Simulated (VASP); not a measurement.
CdS5, 6 atoms in the cell. The structure is hexagonal, space group P6/mmm (No. 191). The conventional cell has a = 6.800 Å, b = 6.800 Å, c = 3.152 Å, α = 90.00°, β = 90.00°, γ = 120.00°. Within 4.1 Å of Cd (site symmetry 6/mmm) lie 2 Cd at 3.15 Å and 18 S at 3.75 to 3.93 Å. Within 3.3 Å of S (site symmetry -6m2) lie 8 S at 2.52 to 3.15 Å. Within 3.4 Å of S (site symmetry mmm) lie 10 S at 2.52 to 3.40 Å. The cell was generated, and may not be a known phase.

```yaml
Program: VASP 6.6.1
Task: single point
Functional: PBE
Potentials_or_basis: VASP PAW PBE potentials, release 64 (Cd, S)
Cutoff: 500 eV
k_mesh: 3 × 3 × 4
Occupations: gaussian, width 0.2 eV
Spin: no spin polarisation
Dipole_correction: no
Further_INCAR_settings: ALGO = Normal; EDIFF = 1e-06; NBANDS = 30
```

Potentials or basis: VASP PAW PBE potentials, release 64 (Cd, S).

The run is started by

```bash
$ cat potpaw_PBE.64/Cd/POTCAR potpaw_PBE.64/S/POTCAR > POTCAR
$ mpirun -np 1 vasp_std > vasp.out
```

Hardware: 1 thread of Intel Xeon 8481C, with other jobs on the host.

**Question.** Estimate the wall time of this run.

**Answer.** It took 23 s on 1 thread of Intel Xeon 8481C (shared host), peak memory 0.23 GiB. Counts: scf iterations 13, k points 9.
